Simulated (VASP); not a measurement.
The system is NdTl2P3.

```
CELL_PARAMETERS angstrom
4.70663 0.00000 0.00000
-2.35332 4.07607 0.00000
0.00000 0.00000 8.79535
ATOMIC_POSITIONS crystal
Nd 0.66667 0.33333 0.00000
Tl 0.66667 0.33333 0.68651
Tl 0.66667 0.33333 0.31349
P 0.05837 0.24088 0.00000
P 0.75912 0.81749 0.00000
P 0.18251 0.94163 0.00000
```

The cell was generated, and may not be a known phase.

```yaml
Program: VASP 6.6.1
Task: relaxation of cell and atoms
Functional: PBE
Potentials_or_basis: VASP PAW PBE potentials, release 64 (Nd_3, Tl_d, P), 4f in core
Cutoff: 500 eV
k_mesh: 4 × 4 × 2
Occupations: gaussian, width 0.2 eV
Spin: no spin polarisation
```

At the start: pressure 49.7 GPa; volume 28.12 Å³/atom.

Task: How do energy, volume and symmetry change on relaxing?

Result: Over 18 steps the energy falls by 2539.9 meV/atom and the volume is 43.12 Å³/atom (+53.3 %); space group P-6 (No. 174, to 0.1 Å) before, P-6m2 (No. 187, to 0.1 Å).

The path:
```tsv
step	energy change (eV)	largest force (eV/Å)	pressure (GPa)	volume (Å³)
1	0.0000	16.5828	49.68	168.73
2	-9.0353	2.5884	-4.88	460.58
3	-10.2014	2.2049	-4.57	414.58
4	-11.0843	1.9516	-4.48	380.76
5	-13.6004	1.7394	-0.70	262.77
6	-13.5879	1.7917	-0.11	257.11
7	-13.5960	1.7689	-0.35	259.41
8	-14.2992	1.8704	-0.57	258.14
9	-14.3430	0.7582	3.53	251.38
10	-14.7466	1.5466	0.10	255.78
11	-14.7896	1.2271	0.66	254.71
12	-15.0661	0.3638	0.68	261.62
13	-15.0667	0.3068	0.66	261.36
14	-15.1796	0.4962	-1.10	269.90
15	-15.1847	0.4117	-0.83	268.35
16	-15.2357	0.0977	-0.21	261.06
17	-15.2362	0.1227	-0.14	260.33
18	-15.2397	0.0749	-0.02	258.74
```

Final structure:
```yaml
crystal:
  lattice:
    - [5.65064, 0.00000, 0.00000]
    - [-2.82532, 4.89360, 0.00000]
    - [0.00000, 0.00000, 9.35696]
  atoms:
    - { symbol: Nd, position: [0.66667, 0.33333, 0.00000] }
    - { symbol: Tl, position: [0.66667, 0.33333, 0.66576] }
    - { symbol: Tl, position: [0.66667, 0.33333, 0.33424] }
    - { symbol: P, position: [0.20275, 0.40200, 0.00000] }
    - { symbol: P, position: [0.59800, 0.80076, 0.00000] }
    - { symbol: P, position: [0.19924, 0.79725, 0.00000] }
```

Caveat: the k points lie up to 0.34 Å⁻¹ apart in the final cell, too coarse for converged energies and pressures of a metal; the volume moved by over 15 % at a fixed basis, so the end points are rough; the relaxation stopped at a loose force limit of 0.08 eV/Å, so its end isn't a converged minimum.

Time and hardware: the PBE cell relaxation behind this (6 atoms in its input) took 16 min (wall time) on one MPI rank of Intel Xeon Platinum 8488C (Sapphire Rapids). Command: `mpirun -np 1 vasp_std > vasp.out`. The host was shared with other jobs.
